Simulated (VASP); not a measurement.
A run of VASP 6.6.1 is set up as follows.

INCAR

```
PREC     = Accurate       # precision mode
ENCUT    = 600            # plane-wave cutoff, eV
EDIFF    = 1E-7           # SCF threshold, eV
ISMEAR   = 0              # smearing method
SIGMA    = 0.02           # smearing width, eV
LREAL    = False          # projectors in reciprocal space
LASPH    = True           # aspherical terms in the spheres
NELM     = 120            # most SCF steps
ALGO     = Normal         # electronic algorithm
ISIF     = 4              # what is computed and relaxed
LWAVE    = False          # write WAVECAR
LCHARG   = False          # write CHGCAR
GGA      = PE             # functional
IBRION   = 2              # ionic algorithm
NSW      = 50             # ionic steps
EDIFFG   = -0.01          # ionic threshold
GGA_COMPAT= False        
NELMIN   = 4
```

File KPOINTS:

```
regular mesh
0
Gamma
  8 8 8
```

File POSCAR:

```
BaTiO3
1.0
    3.9115193636      0.0000000000      0.0000000000
    0.0000000000      3.9115193636      0.0000000000
    0.0000000000      0.0000000000      3.9695535551
Ba Ti O
1 1 3
Direct
    0.0000000000      0.0000000000      0.0008432543
    0.5000000000      0.5000000000      0.4868592062
    0.5000000000      0.5000000000      0.0234865441
    0.5000000000      0.0000000000      0.5159054976
    0.0000000000      0.5000000000      0.5159054976
```

Potentials or basis: VASP PAW PBE potentials, release 64 (Ba_sv, Ti_sv, O).

Launch:

```sh
$ cat potpaw_PBE.64/Ba_sv/POTCAR potpaw_PBE.64/Ti_sv/POTCAR potpaw_PBE.64/O/POTCAR > POTCAR
$ mpirun -np 1 vasp_std > vasp.out
```

(1) What does it give for the band gap on the k mesh?

## Answers

(1) 1.86 eV (least direct gap 2.00 eV).

Caveat: spin-orbit coupling is left out, which moves the levels of the heavy elements.

The PBE cell relaxation behind this (5 atoms in its input) took 15 min of wall time on one MPI rank of virtual AMD Turin. The host was shared, so the time is rough.
